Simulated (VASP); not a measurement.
# PdPt3S8 (P-3m1) in VASP: relaxation of cell and atoms with PBE

Aim: the relaxation of cell and atoms of PdPt3S8 with PBE.

Program: VASP 6.6.1. These are calculated values, not measurements. Logs are shortened: lines on timing, memory, paths and dates and some standing lists are left out, and cuts for length are marked.

## 1. The cell of the first run

Symmetry: P-3m1, No. 164, trigonal system. Conventional cell: a = 3.572 Å, b = 3.572 Å, c = 25.852 Å, α = 90.00°, β = 90.00°, γ = 120.00°. Pd (site symmetry -3m) has 6 S at 2.40 Å within 3.2 Å. Within 3.2 Å of Pt (site symmetry 3m) lie 6 S at 2.40 Å. Within 3.2 Å of Pt (site symmetry -3m) lie 6 S at 2.40 Å. Within 3.3 Å of S (site symmetry 3m) lie 3 Pt at 2.40 Å and 3 S at 3.21 Å. Within 3.3 Å of S (site symmetry 3m) lie 3 Pt at 2.40 Å and 3 S at 3.21 Å. Within 3.3 Å of S (site symmetry 3m) lie 3 Pt at 2.40 Å and 3 S at 3.21 Å. Within 3.3 Å of S (site symmetry 3m) lie 3 Pd at 2.40 Å and 3 S at 3.21 Å.

## 2. Relaxation of cell and atoms, PBE

File INCAR:

```
PREC = Accurate
ENCUT = 600
EDIFF = 1E-6
ISMEAR = 0
SIGMA = 0.02
LREAL = F
LASPH = T
NELM = 100
ALGO = Normal
ISIF = 3
LWAVE = F
LCHARG = F
GGA = PE
IBRION = 2
NSW = 100
EDIFFG = -0.01
```

File KPOINTS:

```
regular mesh
0
Gamma
  12 12 1
```

File POSCAR:

```
PdPt3S8
1.0
    3.5723416591      0.0000000000      0.0000000000
   -1.7861708295      3.0937386278      0.0000000000
    0.0000000000      0.0000000000     25.8516572738
Pd Pt S
1 3 8
Direct
    0.0000000000      0.0000000000      0.0000000000
    0.0000000000      0.0000000000      0.2483777473
    0.0000000000      0.0000000000      0.5000000000
    0.0000000000      0.0000000000      0.7516222527
    0.6666666667      0.3333333333      0.2008047081
    0.6666666667      0.3333333333      0.4524228750
    0.6666666667      0.3333333333      0.7040414301
    0.6666666667      0.3333333333      0.9524384444
    0.3333333333      0.6666666667      0.0475615556
    0.3333333333      0.6666666667      0.2959585699
    0.3333333333      0.6666666667      0.5475771250
    0.3333333333      0.6666666667      0.7991952919
```

Potentials or basis: VASP PAW PBE potentials, release 64 (Pd, Pt, S).

Started as:

```console
> cat potpaw_PBE.64/Pd/POTCAR potpaw_PBE.64/Pt/POTCAR potpaw_PBE.64/S/POTCAR > POTCAR
> mpirun -np 1 vasp_std > vasp.out
```

OUTCAR:

```text
PREC = Accurate
   ENCUT = 600
   EDIFF = 1E-6
   ISMEAR = 0
   LREAL = F
   LASPH = T
   NELM = 100
   ISIF = 3
   GGA = PE
   IBRION = 2
   NSW = 100
   EDIFFG = -0.01

 ion  position               nearest neighbor table
   1  0.000  0.000  0.000-   8 2.40   9 2.40   9 2.40   8 2.40   8 2.40   9 2.40
   2  0.000  0.000  0.248-   5 2.40   5 2.40   5 2.40  10 2.40  10 2.40  10 2.40
   3  0.000  0.000  0.500-   6 2.40  11 2.40  11 2.40   6 2.40   6 2.40  11 2.40
   4  0.000  0.000  0.752-  12 2.40  12 2.40  12 2.40   7 2.40   7 2.40   7 2.40
   5  0.667  0.333  0.201-   2 2.40   2 2.40   2 2.40
   6  0.667  0.333  0.452-   3 2.40   3 2.40   3 2.40
   7  0.667  0.333  0.704-   4 2.40   4 2.40   4 2.40
   8  0.667  0.333  0.952-   1 2.40   1 2.40   1 2.40
   9  0.333  0.667  0.048-   1 2.40   1 2.40   1 2.40
  10  0.333  0.667  0.296-   2 2.40   2 2.40   2 2.40
  11  0.333  0.667  0.548-   3 2.40   3 2.40   3 2.40
  12  0.333  0.667  0.799-   4 2.40   4 2.40   4 2.40

  LATTYP: Found a hexagonal cell.
 ALAT       =     3.5723416591
 C/A-ratio  =     7.2366138910

  Lattice vectors:

 A1 = (   3.5723416591,   0.0000000000,   0.0000000000)
 A2 = (  -1.7861708295,   3.0937386278,   0.0000000000)
 A3 = (   0.0000000000,   0.0000000000,  25.8516572738)

Analysis of symmetry for initial positions (statically):
=====================================================================
 Subroutine PRICEL returns:
 Original cell was already a primitive cell.

 Routine SETGRP: Setting up the symmetry group for a
 hexagonal supercell.

 Subroutine GETGRP returns: Found 12 space group operations
 (whereof 12 operations were pure point group operations)
 out of a pool of 24 trial point group operations.

The static configuration has the point symmetry D_3d.

Analysis of symmetry for dynamics (positions and initial velocities):
=====================================================================
 Subroutine PRICEL returns:
 Original cell was already a primitive cell.

 Routine SETGRP: Setting up the symmetry group for a
 hexagonal supercell.

 Subroutine GETGRP returns: Found 12 space group operations
 (whereof 12 operations were pure point group operations)
 out of a pool of 24 trial point group operations.

The dynamic configuration has the point symmetry D_3d.

 Subroutine INISYM returns: Found 12 space group operations
 (whereof 12 operations are pure point group operations),
 and found     1 'primitive' translations

----------------------------------------------------------------------------------------

                                     Primitive cell

  volume of cell :     285.7097

  direct lattice vectors                    reciprocal lattice vectors
     3.572341659  0.000000000  0.000000000     0.279928432  0.161616756  0.000000000
    -1.786170830  3.093738628  0.000000000     0.000000000  0.323233511  0.000000000
     0.000000000  0.000000000 25.851657274     0.000000000  0.000000000  0.038682240

  length of vectors
     3.572341659  3.572341659 25.851657274     0.323233511  0.323233511  0.038682240

  position of ions in fractional coordinates (direct lattice)
     0.000000000  0.000000000  0.000000000
     0.000000000  0.000000000  0.248377747
     0.000000000  0.000000000  0.500000000
     0.000000000  0.000000000  0.751622253
     0.666666667  0.333333333  0.200804708
     0.666666667  0.333333333  0.452422875
     0.666666667  0.333333333  0.704041430
     0.666666667  0.333333333  0.952438444
     0.333333333  0.666666667  0.047561556
     0.333333333  0.666666667  0.295958570
     0.333333333  0.666666667  0.547577125
     0.333333333  0.666666667  0.799195292

  ion indices of the primitive-cell ions
   primitive index   ion index
                 1           1
                 2           2
                 3           3
                 4           4
                 5           5
                 6           6
                 7           7
                 8           8
                 9           9
                10          10
                11          11
                12          12

----------------------------------------------------------------------------------------

 KPOINTS: regular mesh

Automatic generation of k-mesh.
 Grid dimensions read from file:
 generate k-points for:   12   12    1

 Generating k-lattice:

  Cartesian coordinates                     Fractional coordinates (reciprocal lattice)
     0.023327369  0.013468063  0.000000000     0.083333333 -0.000000000  0.000000000
     0.000000000  0.026936126  0.000000000     0.000000000  0.083333333  0.000000000
     0.000000000  0.000000000  0.038682240     0.000000000  0.000000000  1.000000000

  Length of vectors
     0.026936126  0.026936126  0.038682240

  Shift w.r.t. Gamma in fractional coordinates (k-lattice)
     0.000000000  0.000000000  0.000000000

 Subroutine IBZKPT returns following result:
 ===========================================

 Found     19 irreducible k-points:

 Following reciprocal coordinates:
            Coordinates               Weight
  0.000000  0.000000  0.000000      1.000000
  0.083333  0.000000  0.000000      6.000000
  0.166667  0.000000  0.000000      6.000000
  0.250000  0.000000  0.000000      6.000000
  0.333333  0.000000  0.000000      6.000000
  0.416667  0.000000  0.000000      6.000000
[... 11 lines left out ...]
  0.333333  0.250000  0.000000     12.000000
  0.333333  0.333333  0.000000      2.000000
   k-points           NKPTS =     19   k-points in BZ     NKDIM =     19   number of bands    NBANDS=     52
   number of dos      NEDOS =    301   number of ions     NIONS =     12
   total plane-waves  NPLWV = 189000
   dimension x,y,z NGX =    30 NGY =   30 NGZ =  210
   dimension x,y,z NGXF=    60 NGYF=   60 NGZF=  420
   ions per type =               1   3   8
   NGX,Y,Z   is equivalent  to a cutoff of  13.96, 13.96, 13.50 a.u.
   NGXF,Y,Z  is equivalent  to a cutoff of  27.92, 27.92, 27.01 a.u.
 SYSTEM =  unknown system
   PREC   = accura    normal or accurate (medium, high low for compatibility)
   ISTART =      0    job   : 0-new  1-cont  2-samecut
   ICHARG =      2    charge: 1-file 2-atom 10-const
   ISPIN  =      1    spin polarized calculation?
   LNONCOLLINEAR =      F non collinear calculations
   LSORBIT =      F    spin-orbit coupling
   LASPH  =      T    aspherical Exc in radial PAW
   ENCUT  =  600.0 eV  44.10 Ry    6.64 a.u.   7.13  7.13 51.63*2*pi/ulx,y,z
   NELM   =    100;   NELMIN=  2; NELMDL= -5     # of ELM steps
   EDIFF  = 0.1E-05   stopping-criterion for ELM
   LREAL  =      F    real-space projection
   EDIFFG = -.1E-01   stopping-criterion for IOM
   NSW    =    100    number of steps for IOM
   IBRION =      2    ionic relax: 0-MD 1-quasi-New 2-CG
   NFREE  =      1    steps in history (QN), initial steepest desc. (CG)
   ISIF   =      3    stress and relaxation
   ISYM   =      2    0-nonsym 1-usesym 2-fastsym
   POTIM  = 0.5000    time-step for ionic-motion
   TEBEG  =    0.0;   TEEND  =   0.0 temperature during run
   PSTRESS=    0.0 pullay stress
   NELECT =      88.0000    total number of electrons
   NUPDOWN=      -1.0000    fix difference up-down
   EMIN   =  10.00;   EMAX   =-10.00  energy-range for DOS
   EFERMI =   0.00;   METHOD = LEGACY
   ISMEAR =     0;   SIGMA  =   0.02  broadening in eV -4-tet -1-fermi 0-gaus
   EFERMI_NEDOS =   21; number of points for ismear=-14 and -15
   IALGO  =     38    algorithm
   IMIX   =      4    mixing-type and parameters
     AMIX     =   0.40;   BMIX     =  1.00
     AMIX_MAG =   1.60;   BMIX_MAG =  1.00
  volume/ion in A,a.u.               =      23.81       160.67
  Fermi-wavevector in a.u.,A,eV,Ry     =   1.105590  2.089262 16.630796  1.222329
  Thomas-Fermi vector in A             =   2.242079
   LORBIT       =      0    0 simple, 1 ext, 2 COOP (PROOUT), +10 PAW based schemes
   GGA     = PE    functional components
   LHFCALC =     F    Hartree Fock is set to
   AEXX    =    0.0000 exact exchange contribution
   IVDW    =     0    specifies the selected vdW correction
   LEPSILON=     F    determine dielectric tensor
   LRPA    =     F    only Hartree local field effects (RPA)
 conjugate gradient relaxation of ions
 non-spin polarized calculation
 Gauss-broadening in eV      SIGMA  =   0.02
  energy-cutoff  :      600.00
  volume of cell :      285.71
 maximum number of plane-waves:      9621
 NGX is ok and might be reduce to    30
   NGX = 15   NGY = 15   NGZ =103

--------------------------------------- Ionic step        1  -------------------------------------------

 number of electron      88.0000012 magnetization

 Free energy of the ion-electron system (eV)
  ---------------------------------------------------
  ext. energy  EPLUGINS =         0.00000000
  ---------------------------------------------------
  free energy    TOTEN  =       -60.39069348 eV

  energy without entropy =      -60.39069348  energy(sigma->0) =      -60.39069348

------------------------ aborting loop because EDIFF is reached ----------------------------------------

  FORCE on cell =-STRESS in cart. coord.  units (eV):
  Direction    XX          YY          ZZ          XY          YZ          ZX
  --------------------------------------------------------------------------------------
  -------------------------------------------------------------------------------------
  Total       -0.6215068     -0.6215068     -0.3726904     -0.0000000     -0.0000000      0.0000000
  in kB       -3.4852301     -3.4852301     -2.0899397     -0.0000000     -0.0000000      0.0000000
  external PRESSURE =      -3.0201333 kB  Pullay stress =       0.0000000 kB
[... 77 lines left out ...]
  energy  without entropy=      -60.3896132853  energy(sigma->0) =      -60.38961329

--------------------------------------- Ionic step        3  -------------------------------------------

 number of electron      88.0000011 magnetization

 Free energy of the ion-electron system (eV)
  ---------------------------------------------------
  ext. energy  EPLUGINS =         0.00000000
  ---------------------------------------------------
  free energy    TOTEN  =       -60.39153759 eV

  energy without entropy =      -60.39153759  energy(sigma->0) =      -60.39153759

 E-fermi :   3.2686     XC(G=0):  -8.9181

 val. band max:        3.1291010766   @ k =   0.1667   0.0000   0.0000
 cond. band min:       4.2293412469   @ k =   0.2500   0.0000   0.0000
 fundamental gap:      1.1002401703
 Fermi energy:         3.2685741751

 k-point     1 :       0.0000    0.0000    0.0000
  band No.  band energies     occupation
      1     -11.0239      2.00000
      2     -11.0161      2.00000
      3     -11.0084      2.00000
      4     -10.4182      2.00000
      5      -8.8234      2.00000
      6      -8.8016      2.00000
[... 1073 lines left out ...]
  FREE ENERGIE OF THE ION-ELECTRON SYSTEM (eV)
  ---------------------------------------------------
  free  energy   TOTEN  =       -60.3915375914 eV

  energy  without entropy=      -60.3915375914  energy(sigma->0) =      -60.39153759

 reached required accuracy - stopping structural energy minimisation
```

It took 23 min on 1 thread of Oxide Virtual Turin-like, shared host; peak memory 0.63 GiB.

What came out:

| Item | Value |
| --- | --- |
| Free energy | -60.3915 eV |
| Relaxed volume | 23.75 Å³/atom |
| Relaxed cell | a = 3.569 Å, b = 3.569 Å, c = 25.836 Å, α = 90.00°, β = 90.00°, γ = 120.00° |
| Space group after relaxing (to 0.1 Å) | P-3m1 (No. 164) |
| Energy gained by relaxing | 0.1 meV/atom |
| Ionic steps | 3 |
| Pressure after relaxing | 0.0 GPa |
| Largest force after relaxing | 0.007 eV/Å |
| Band gap on the k mesh | 1.10 eV (least direct gap 1.20 eV) |

Forces on the atoms (eV/Å):
```
Pd   0.000  0.000  0.000
Pt   0.000  0.000  0.000
Pt   0.000  0.000  0.000
Pt   0.000  0.000  0.000
S    0.000  0.000 -0.005
S    0.000  0.000 -0.005
S    0.000  0.000 -0.005
S    0.000  0.000 -0.007
S    0.000  0.000  0.007
S    0.000  0.000  0.005
S    0.000  0.000  0.005
S    0.000  0.000  0.005
```

Step by step:
```csv
step,energy change (eV),largest force (eV/Å),pressure (GPa),volume (Å³)
1,0.0000,0.0380,-0.30,285.71
2,0.0011,0.0698,0.47,283.86
3,-0.0008,0.0071,0.00,284.96
```

Final structure:
```
Pd Pt S
1.0
     3.56875    0.00000    0.00000
    -1.78438    3.09063    0.00000
     0.00000    0.00000   25.83609
Pd Pt S
1 3 8
Direct
  0.00000 0.00000 0.00000
  0.00000 0.00000 0.24838
  0.00000 0.00000 0.50000
  0.00000 0.00000 0.75162
  0.66667 0.33333 0.20083
  0.66667 0.33333 0.45245
  0.66667 0.33333 0.70407
  0.66667 0.33333 0.95246
  0.33333 0.66667 0.04754
  0.33333 0.66667 0.29593
  0.33333 0.66667 0.54755
  0.33333 0.66667 0.79917
```

Levels at points of the mesh, in eV from the valence-band top:
| k point | band 40 | band 41 | band 42 | band 43 | band 44 | band 45 | band 46 | band 47 | band 48 | band 49 |
| --- | --- | --- | --- | --- | --- | --- | --- | --- | --- | --- |
| (0.00, 0.00, 0.00) | -0.43 | -0.43 | -0.35 | -0.15 | -0.15 | 2.42 | 2.42 | 3.03 | 3.03 | 3.05 |
| (0.50, 0.00, 0.00) | -1.80 | -1.66 | -1.53 | -1.47 | -1.28 | 1.92 | 2.23 | 2.59 | 2.64 | 2.68 |

Caveat: spin-orbit coupling is left out, which moves the levels of the heavy elements; this functional lacks dispersion, which binds layers or chains, so the pressure and a relaxed spacing across them are unreliable. A k mesh can miss the band edges.
